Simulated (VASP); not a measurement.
Wanted: the native input for a VASP 6.6.1 run.

```
Task                   : single point
Functional             : PBE
Potentials or basis    : VASP PAW PBE potentials, release 64 (Co, O)
Cutoff                 : 520 eV
k mesh                 : 13 × 13 × 13
Occupations            : fermi-dirac, width 0.08 eV
Spin                   : collinear spin, ferromagnetic start
Starting moments       : [2.0, 0.0] μB
Dipole correction      : no
Further INCAR settings : ALGO = Normal; EDIFF = 1e-07; NBANDS = 18
```

The structure of CoO (rocksalt type) lies in POSCAR:

```
CoO
1.0
    0.0000000000      2.1095233564      2.1095233564
    2.1095233564      0.0000000000      2.1095233564
    2.1095233564      2.1095233564      0.0000000000
Co O
1 1
Direct
    0.0000000000      0.0000000000      0.0000000000
    0.5000000000      0.5000000000      0.5000000000
```

This cell differs from its parent crystal: volume scaled by 0.98.

One way to write it, as run:

INCAR

```
  ALGO = Normal
  EDIFF = 1E-7
  ENCUT = 520
  GGA = PE
  ISIF = 2
  ISMEAR = -1
  ISPIN = 2
  LASPH = True
  LCHARG = False
  LMAXMIX = 4
  LORBIT = 11
  LREAL = False
  LWAVE = False
  MAGMOM = 2 0
  NBANDS = 18
  NELM = 150
  PREC = Accurate
  SIGMA = 0.08
```

KPOINTS

```
k-points
0
Gamma
  13 13 13
```

Potentials or basis: VASP PAW PBE potentials, release 64 (Co, O).

Run with:

```sh
$ cat potpaw_PBE.64/Co/POTCAR potpaw_PBE.64/O/POTCAR > POTCAR
$ mpirun -np 1 vasp_std > vasp.out
```

It gave:

```json
{
  "Pressure": "2.7 GPa",
  "Net moment": "2.77 μB per cell",
  "Site moments": "Co +2.46; O +0.26 μB",
  "Valence electrons inside the program's atomic spheres": "Co 7.85; O 4.99"
}
```

Caveat: a cell with one magnetic atom can't hold antiferromagnetic order, which such compounds often take.

Wall time 30 s on 1 thread of Intel(R) Xeon(R) 6975P-C (Granite Rapids), with other jobs on the host, peak memory 0.18 GiB.
